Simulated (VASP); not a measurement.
## AlN: single point with r2SCAN

Crystal: AlN.

```
Al N
1.0
     3.12976    0.00000    0.00000
    -1.56488    2.71045    0.00000
     0.00000    0.00000   10.03481
Al N
4 4
Direct
  0.66710 0.33293 0.25001
  0.33293 0.66710 0.50001
  0.66710 0.33293 0.75001
  0.33293 0.66710 0.00001
  0.66392 0.33604 0.43999
  0.33604 0.66392 0.18999
  0.66392 0.33604 0.93999
  0.33604 0.66392 0.68999
```

```json
{
  "Program": "VASP 6.6.1",
  "Task": "single point",
  "Functional": "r2SCAN",
  "Potentials or basis": "VASP PAW PBE potentials, release 64 (Al, N)",
  "Cutoff": "660 eV",
  "k mesh": "2 × 2 × 1, shifted",
  "Occupations": "fermi-dirac, width 0.01 eV",
  "Spin": "no spin polarisation"
}
```

| Item | Value |
| --- | --- |
| Pressure | -5.4 GPa |
| Largest force | 0.215 eV/Å |
| Band gap on the k mesh | 6.38 eV |

Forces in eV/Å, atoms in the order of the input:
```
Al   0.114 -0.068  0.020
Al  -0.116  0.065  0.020
Al   0.114 -0.068  0.020
Al  -0.116  0.065  0.020
N    0.186 -0.106 -0.020
N   -0.184  0.108 -0.020
N    0.186 -0.106 -0.020
N   -0.184  0.108 -0.020
```

Stress tensor (GPa, compression positive):
```
-6.47 -0.83  0.00
-0.83 -7.43  0.00
 0.00  0.00 -2.19
```

Levels at points of the mesh, in eV from the valence-band top:
| k point | band 13 | band 14 | band 15 | band 16 | band 17 | band 18 | band 19 | band 20 |
| --- | --- | --- | --- | --- | --- | --- | --- | --- |
| (0.12, 0.12, 0.25) | -0.58 | -0.46 | -0.27 | 0.00 | 7.07 | 7.52 | 8.44 | 9.25 |

Wall time 2.7 min on 1 thread of Intel Xeon 8481C, with other jobs on the host, peak memory 0.27 GiB.

Caveat: the k points lie up to 0.58 Å⁻¹ apart; the PAW data sets were made with another functional, which shifts forces and pressure a little; a shifted mesh leaves out Γ, where band edges can lie. A k mesh can miss the band edges.
